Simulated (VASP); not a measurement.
# ZnH2O in VASP: single point with PBE

Aim: the single point of ZnH2O with PBE.

Program: VASP 6.6.1. These are calculated values, not measurements. Logs are shortened: lines on timing, memory, paths and dates and some standing lists are left out, and cuts for length are marked.

### 1 The cell of the first run

The cell holds a wire or tube with vacuum around it, 48 atoms: a = 17.000 Å, b = 16.700 Å, c = 8.000 Å, α = 90.00°, β = 90.00°, γ = 90.00°.

### 2 Single point, PBE

Input file INCAR:

```
SYSTEM = ZnH2O
PREC = Accurate ; ENCUT = 520
EDIFF = 1E-6 ; ISMEAR = 0
SIGMA = 0.05 ; LREAL = Auto
LASPH = .True. ; NELM = 100
ALGO = Normal ; ISIF = 2
LWAVE = .False. ; LCHARG = .False.
GGA = PE ; NBANDS = 150
LUSENCCL = .False.
```

Input file KPOINTS:

```
regular mesh
0
Gamma
  1 1 4
  0 0 0
```

Input file POSCAR:

```
ZnH2O
1.0
   17.0000000000      0.0000000000      0.0000000000
    0.0000000000     16.7000000000      0.0000000000
    0.0000000000      0.0000000000      7.9997835741
Zn O H
12 12 24
Direct
    0.5715410681      0.5488906881      0.0000000000
    0.4606253580      0.3533279356      0.3333333333
    0.3497096480      0.5488906881      0.6666666667
    0.5715410681      0.3533279356      0.0000000000
    0.4606253580      0.5488906881      0.3333333333
    0.6824567782      0.5488906881      0.6666666667
    0.4051675030      0.4511093119      0.0000000000
    0.6269989231      0.4511093119      0.3333333333
    0.5160832131      0.6466720644      0.6666666667
    0.4051675030      0.6466720644      0.0000000000
    0.6269989231      0.6466720644      0.3333333333
    0.5160832131      0.4511093119      0.6666666667
    0.6269989231      0.6466720644      0.0833333333
    0.5160832131      0.4511093119      0.4166666667
    0.4051675030      0.6466720644      0.7500000000
    0.6269989231      0.4511093119      0.0833333333
    0.5160832131      0.6466720644      0.4166666667
    0.4051675030      0.4511093119      0.7500000000
    0.4606253580      0.5488906881      0.0833333333
    0.6824567782      0.5488906881      0.4166666667
    0.5715410681      0.3533279356      0.7500000000
    0.4606253580      0.3533279356      0.0833333333
    0.3497096480      0.5488906881      0.4166666667
    0.5715410681      0.5488906881      0.7500000000
    0.5036063585      0.2775453188      0.3979184139
    0.3746633572      0.3533279356      0.3979184139
    0.2637476471      0.5488906881      0.7312517472
    0.6001011358      0.6940973149      0.0429155732
    0.6807944979      0.6466720644      0.0429155732
    0.3782697156      0.6940973149      0.7095822399
    0.6145220685      0.2775453188      0.0645850806
    0.7254377786      0.4731080714      0.7312517472
    0.7254377786      0.6246733049      0.7312517472
    0.6807944979      0.4511093119      0.0429155732
    0.4891854257      0.6940973149      0.3762489066
    0.3782697156      0.4036840613      0.7095822399
    0.3192055021      0.4511093119      0.0645850806
    0.6699799236      0.3753266951      0.3979184139
    0.5590642135      0.7224546812      0.7312517472
    0.7362523529      0.5488906881      0.3762489066
    0.6253366428      0.3533279356      0.7095822399
    0.5446432807      0.3059026851      0.7095822399
    0.3192055021      0.6466720644      0.0645850806
    0.4481485034      0.7224546812      0.0645850806
    0.6699799236      0.7224546812      0.3979184139
    0.4337275707      0.3059026851      0.0429155732
    0.3228118606      0.5963159387      0.3762489066
    0.3228118606      0.5014654376      0.3762489066
```

Potentials or basis: VASP PAW PBE potentials, release 64 (Zn, O, H).

On the command line:

```bash
> cat potpaw_PBE.64/Zn/POTCAR potpaw_PBE.64/O/POTCAR potpaw_PBE.64/H/POTCAR > POTCAR
> mpirun -np 1 vasp_std > vasp.out
```

OUTCAR:

```text
SYSTEM = ZnH2O
   PREC = Accurate
   ENCUT = 520
   EDIFF = 1E-6
   ISMEAR = 0
   LREAL = Auto
   LASPH = .True.
   NELM = 100
   ISIF = 2
   GGA = PE

 ion  position               nearest neighbor table
   1  0.572  0.549  0.000-  16 2.00  13 2.00  24 2.00  19 2.00
   2  0.461  0.353  0.333-  26 1.55  25 1.55  22 2.00  14 2.00
   3  0.350  0.549  0.667-  27 1.55  18 2.00  15 2.00  23 2.00
   4  0.572  0.353  0.000-  31 1.55  16 2.00  21 2.00  22 2.00
   5  0.461  0.549  0.333-  23 2.00  14 2.00  19 2.00  17 2.00
   6  0.682  0.549  0.667-  32 1.55  33 1.55  20 2.00  24 2.00
[... 16 lines left out ...]
  23  0.350  0.549  0.417-  48 0.97  47 0.97   5 2.00   3 2.00
  24  0.572  0.549  0.750-  12 2.00   9 2.00   1 2.00   6 2.00
  25  0.504  0.278  0.398-   2 1.55
  26  0.375  0.353  0.398-   2 1.55
  27  0.264  0.549  0.731-   3 1.55
  28  0.600  0.694  0.043-  13 0.97
  29  0.681  0.647  0.043-  13 0.97
  30  0.378  0.694  0.710-  15 0.97
[... 16 lines left out ...]
  47  0.323  0.596  0.376-  23 0.97
  48  0.323  0.501  0.376-  23 0.97

  LATTYP: Found a simple orthorhombic cell.
 ALAT       =     7.9997835741
 B/A-ratio  =     2.0875564752
 C/A-ratio  =     2.1250574897

  Lattice vectors:

 A1 = (   0.0000000000,   0.0000000000,  -7.9997835741)
 A2 = (   0.0000000000,  16.7000000000,   0.0000000000)
 A3 = (  17.0000000000,   0.0000000000,   0.0000000000)

Analysis of symmetry for initial positions (statically):
=====================================================================
 Subroutine PRICEL returns:
 Original cell was already a primitive cell.

 Routine SETGRP: Setting up the symmetry group for a
 simple orthorhombic supercell.

 Subroutine GETGRP returns: Found  1 space group operations
 (whereof  1 operations were pure point group operations)
 out of a pool of  8 trial point group operations.

The static configuration has the point symmetry C_1 .

Analysis of symmetry for dynamics (positions and initial velocities):
=====================================================================
 Subroutine PRICEL returns:
 Original cell was already a primitive cell.

 Routine SETGRP: Setting up the symmetry group for a
 simple orthorhombic supercell.

 Subroutine GETGRP returns: Found  1 space group operations
 (whereof  1 operations were pure point group operations)
 out of a pool of  8 trial point group operations.

The dynamic configuration has the point symmetry C_1 .

 Subroutine INISYM returns: Found  1 space group operations
 (whereof  1 operations are pure point group operations),
 and found     1 'primitive' translations

----------------------------------------------------------------------------------------

                                     Primitive cell

  volume of cell :    2271.1386

  direct lattice vectors                    reciprocal lattice vectors
    17.000000000  0.000000000  0.000000000     0.058823529  0.000000000  0.000000000
     0.000000000 16.700000000  0.000000000     0.000000000  0.059880240  0.000000000
     0.000000000  0.000000000  7.999783574     0.000000000  0.000000000  0.125003382

  length of vectors
    17.000000000 16.700000000  7.999783574     0.058823529  0.059880240  0.125003382

  position of ions in fractional coordinates (direct lattice)
     0.571541068  0.548890688  0.000000000
     0.460625358  0.353327936  0.333333333
     0.349709648  0.548890688  0.666666667
     0.571541068  0.353327936  0.000000000
     0.460625358  0.548890688  0.333333333
     0.682456778  0.548890688  0.666666667
[... 40 lines left out ...]
     0.322811861  0.596315939  0.376248907
     0.322811861  0.501465438  0.376248907

  ion indices of the primitive-cell ions
   primitive index   ion index
                 1           1
                 2           2
                 3           3
                 4           4
                 5           5
                 6           6
[... 40 lines left out ...]
                47          47
                48          48

----------------------------------------------------------------------------------------

 KPOINTS: regular mesh

Automatic generation of k-mesh.
 Grid dimensions read from file:
 generate k-points for:    1    1    4

 Generating k-lattice:

  Cartesian coordinates                     Fractional coordinates (reciprocal lattice)
     0.058823529  0.000000000  0.000000000     1.000000000  0.000000000  0.000000000
     0.000000000  0.059880240  0.000000000     0.000000000  1.000000000  0.000000000
     0.000000000  0.000000000  0.031250845     0.000000000  0.000000000  0.250000000

  Length of vectors
     0.058823529  0.059880240  0.031250845

  Shift w.r.t. Gamma in fractional coordinates (k-lattice)
     0.000000000  0.000000000  0.000000000

 Subroutine IBZKPT returns following result:
 ===========================================

 Found      3 irreducible k-points:

 Following reciprocal coordinates:
            Coordinates               Weight
  0.000000  0.000000  0.000000      1.000000
  0.000000  0.000000  0.250000      2.000000
  0.000000  0.000000  0.500000      1.000000
   k-points           NKPTS =      3   k-points in BZ     NKDIM =      3   number of bands    NBANDS=    150
   number of dos      NEDOS =    301   number of ions     NIONS =     48
   total plane-waves  NPLWV = 952560
   dimension x,y,z NGX =   126 NGY =  126 NGZ =   60
   dimension x,y,z NGXF=   252 NGYF=  252 NGZF=  120
   ions per type =              12  12  24
   NGX,Y,Z   is equivalent  to a cutoff of  12.32, 12.54, 12.47 a.u.
   NGXF,Y,Z  is equivalent  to a cutoff of  24.64, 25.09, 24.94 a.u.
 SYSTEM =  ZnH2O
   PREC   = accura    normal or accurate (medium, high low for compatibility)
   ISTART =      0    job   : 0-new  1-cont  2-samecut
   ICHARG =      2    charge: 1-file 2-atom 10-const
   ISPIN  =      1    spin polarized calculation?
   LNONCOLLINEAR =      F non collinear calculations
   LSORBIT =      F    spin-orbit coupling
   LASPH  =      T    aspherical Exc in radial PAW
   ENCUT  =  520.0 eV  38.22 Ry    6.18 a.u.  31.61 31.05 14.87*2*pi/ulx,y,z
   NELM   =    100;   NELMIN=  2; NELMDL= -5     # of ELM steps
   EDIFF  = 0.1E-05   stopping-criterion for ELM
   LREAL  =      T    real-space projection
   EDIFFG = 0.1E-04   stopping-criterion for IOM
   NSW    =      0    number of steps for IOM
   IBRION =     -1    ionic relax: 0-MD 1-quasi-New 2-CG
   NFREE  =      0    steps in history (QN), initial steepest desc. (CG)
   ISIF   =      2    stress and relaxation
   ISYM   =      2    0-nonsym 1-usesym 2-fastsym
   POTIM  = 0.5000    time-step for ionic-motion
   TEBEG  =    0.0;   TEEND  =   0.0 temperature during run
   PSTRESS=    0.0 pullay stress
   NELECT =     240.0000    total number of electrons
   NUPDOWN=      -1.0000    fix difference up-down
   EMIN   =  10.00;   EMAX   =-10.00  energy-range for DOS
   EFERMI =   0.00;   METHOD = LEGACY
   ISMEAR =     0;   SIGMA  =   0.05  broadening in eV -4-tet -1-fermi 0-gaus
   EFERMI_NEDOS =   21; number of points for ismear=-14 and -15
   IALGO  =     38    algorithm
   IMIX   =      4    mixing-type and parameters
     AMIX     =   0.40;   BMIX     =  1.00
     AMIX_MAG =   1.60;   BMIX_MAG =  1.00
  volume/ion in A,a.u.               =      47.32       319.30
  Fermi-wavevector in a.u.,A,eV,Ry     =   0.773982  1.462613  8.150539  0.599048
  Thomas-Fermi vector in A             =   1.875941
   LORBIT       =      0    0 simple, 1 ext, 2 COOP (PROOUT), +10 PAW based schemes
   GGA     = PE    functional components
   LHFCALC =     F    Hartree Fock is set to
   AEXX    =    0.0000 exact exchange contribution
   IVDW    =     0    specifies the selected vdW correction
   LEPSILON=     F    determine dielectric tensor
   LRPA    =     F    only Hartree local field effects (RPA)
 non-spin polarized calculation
 Gauss-broadening in eV      SIGMA  =   0.05
  energy-cutoff  :      520.00
  volume of cell :     2271.14
 maximum number of plane-waves:     61186
 NGX is ok and might be reduce to   126
   NGX = 63   NGY = 63   NGZ = 29

 number of electron     240.0000186 magnetization

 Free energy of the ion-electron system (eV)
  ---------------------------------------------------
  ext. energy  EPLUGINS =         0.00000000
  ---------------------------------------------------
  free energy    TOTEN  =      -175.30759277 eV

  energy without entropy =     -175.30759277  energy(sigma->0) =     -175.30759277

 E-fermi :  -3.5667     XC(G=0):  -2.6320

 val. band max:       -3.8853076349   @ k =   0.0000   0.0000   0.0000
 cond. band min:      -2.7092773724   @ k =   0.0000   0.0000   0.0000
 fundamental gap:      1.1760302625
 Fermi energy:        -3.5666756497

 k-point     1 :       0.0000    0.0000    0.0000
  band No.  band energies     occupation
      1     -28.4447      2.00000
      2     -28.4335      2.00000
      3     -28.4325      2.00000
      4     -25.4959      2.00000
      5     -25.4831      2.00000
      6     -25.4774      2.00000
[... 124 lines left out ...]
    131       0.1745      0.00000
    132       0.1764      0.00000

 k-point     2 :       0.0000    0.0000    0.2500
  band No.  band energies     occupation
      1     -28.4447      2.00000
      2     -28.4335      2.00000
      3     -28.4325      2.00000
      4     -25.4944      2.00000
      5     -25.4848      2.00000
      6     -25.4768      2.00000
[... 124 lines left out ...]
    131       0.3392      0.00000
    132       0.3505      0.00000

 k-point     3 :       0.0000    0.0000    0.5000
  band No.  band energies     occupation
      1     -28.4447      2.00000
      2     -28.4335      2.00000
      3     -28.4325      2.00000
      4     -25.4921      2.00000
      5     -25.4872      2.00000
      6     -25.4764      2.00000
[... 124 lines left out ...]
    131       0.5688      0.00000
    132       0.5964      0.00000
 [bands above 132 left out]

------------------------ aborting loop because EDIFF is reached ----------------------------------------

  FORCE on cell =-STRESS in cart. coord.  units (eV):
  Direction    XX          YY          ZZ          XY          YZ          ZX
  --------------------------------------------------------------------------------------
  -------------------------------------------------------------------------------------
  Total       19.8213696     19.8111255     19.0365268      0.0063929      0.0025364     -0.0061495
  in kB       13.9830082     13.9757814     13.4293399      0.0045098      0.0017893     -0.0043381
  external PRESSURE =      13.7960432 kB  Pullay stress =       0.0000000 kB

 VOLUME and BASIS-vectors are now :
 -----------------------------------------------------------------------------
  energy-cutoff  :      520.00
  volume of cell :     2271.14
      direct lattice vectors                 reciprocal lattice vectors
    17.000000000  0.000000000  0.000000000     0.058823529  0.000000000  0.000000000
     0.000000000 16.700000000  0.000000000     0.000000000  0.059880240  0.000000000
     0.000000000  0.000000000  7.999783574     0.000000000  0.000000000  0.125003382

 POSITION                                       TOTAL-FORCE (eV/Angst)
 -----------------------------------------------------------------------------------
      9.71620      9.16647      0.00000        -1.242974     -0.539720     -1.165482
      7.83063      5.90058      2.66659        -0.394134     -1.024167      1.168180
      5.94506      9.16647      5.33319        -1.677116      0.182273      1.894671
      9.71620      5.90058      0.00000         0.684873     -1.548013      1.894857
      7.83063      9.16647      2.66659         1.093603     -0.814056     -1.163891
     11.60177      9.16647      5.33319         1.089697      0.167332      1.167723
[... 40 lines left out ...]
      5.48780      9.95848      3.00991        -0.643527      0.464594     -0.717237
      5.48780      8.37447      3.00991        -0.480187     -0.919621     -0.611572
 -----------------------------------------------------------------------------------
    total drift:                                0.001431     -0.006094      0.017683

  FREE ENERGIE OF THE ION-ELECTRON SYSTEM (eV)
  ---------------------------------------------------
  free  energy   TOTEN  =      -175.3075927652 eV

  energy  without entropy=     -175.3075927652  energy(sigma->0) =     -175.30759277
```

Run time: 4.2 min. Hardware: 1 × NVIDIA H100 80GB with 1 thread of AMD EPYC 7R13 (Zen 3), shared host; peak memory 2.5 GiB.

Results:

- Free energy: -175.3076 eV
- Largest force: 2.541 eV/Å
- Band gap on the k mesh: 1.18 eV

Forces on the atoms (eV/Å):
```
Zn  -1.243 -0.540 -1.165
Zn  -0.394 -1.024  1.168
Zn  -1.677  0.182  1.895
Zn   0.685 -1.548  1.895
Zn   1.094 -0.814 -1.164
Zn   1.090  0.167  1.168
Zn  -1.441  0.494  1.132
Zn   0.299 -1.496  1.132
Zn   1.154  1.002  1.131
Zn  -0.686  0.855  1.169
Zn   1.005  1.362  1.895
Zn   0.163  1.351 -1.165
O    0.099 -0.473 -0.367
O   -0.110  1.785  0.116
O    0.136 -0.648 -1.239
O   -0.463  1.169 -0.525
O   -0.781 -0.982 -0.524
O    1.234 -0.178 -0.525
O    1.589 -0.803  0.116
O   -0.629  0.200 -1.241
O   -0.464  0.150 -0.366
O    0.487  0.445 -1.239
O    0.357  0.321 -0.365
O   -1.495 -0.983  0.117
H    0.702 -0.475  0.322
H   -1.011  0.716  0.273
H   -0.278 -0.042 -0.226
H   -0.551  0.876 -0.611
H    0.726  0.327 -0.718
H   -0.151  0.202  0.150
H    0.173 -0.217 -0.226
H   -0.118 -1.231  0.272
H    0.058  0.848  0.322
H    0.421 -0.194 -0.369
H   -0.040  0.461 -0.368
H   -0.378 -0.266 -0.369
H   -0.352 -0.045  0.163
H    0.213 -0.280  0.162
H    0.134  0.327  0.163
H    0.253  0.030  0.150
H    1.038  0.042 -0.612
H   -0.078 -0.791 -0.716
H   -0.767 -0.372  0.323
H    1.122  0.516  0.272
H    0.100  0.260 -0.226
H   -0.098 -0.232  0.150
H   -0.644  0.465 -0.717
H   -0.480 -0.920 -0.612
```
